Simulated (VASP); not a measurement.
**CsI: single point with PBE**

CsI:

```
Cs I
1.0
     0.00000    3.92734    3.92734
     3.92734    0.00000    3.92734
     3.92734    3.92734    0.00000
Cs I
1 1
Direct
  0.00000 0.00000 0.00000
  0.50000 0.50000 0.50000
```

```
Program             : VASP 6.6.1
Task                : single point
Functional          : PBE
Potentials or basis : VASP PAW PBE potentials, release 64 (Cs_sv, I)
Cutoff              : 500 eV
k mesh              : 6 × 6 × 6
Occupations         : gaussian, width 0.01 eV
Spin                : no spin polarisation
```

The pressure is 0.0 GPa and the band gap on the k mesh is 3.86 eV, direct.

Levels at points of the mesh, in eV from the valence-band top:
| k point | band 5 | band 6 | band 7 | band 8 | band 9 | band 10 | band 11 | band 12 |
| --- | --- | --- | --- | --- | --- | --- | --- | --- |
| (0.00, 0.00, 0.00) | -6.79 | 0.00 | 0.00 | 0.00 | 3.86 | 5.67 | 5.67 | 5.67 |
| (0.50, 0.00, 0.00) | -6.75 | -0.75 | -0.31 | -0.31 | 5.83 | 6.29 | 7.31 | 7.31 |
| (0.50, 0.50, 0.00) | -6.85 | -0.29 | -0.10 | -0.10 | 4.50 | 5.82 | 6.95 | 7.29 |

It took 62 s on 1 thread of Intel Xeon 8259CL, on a shared host, peak memory 0.27 GiB.

Caveat: spin-orbit coupling is left out, which moves the levels of the heavy elements. Expect the measured gap to be larger: semilocal functionals such as PBE lack the derivative discontinuity.
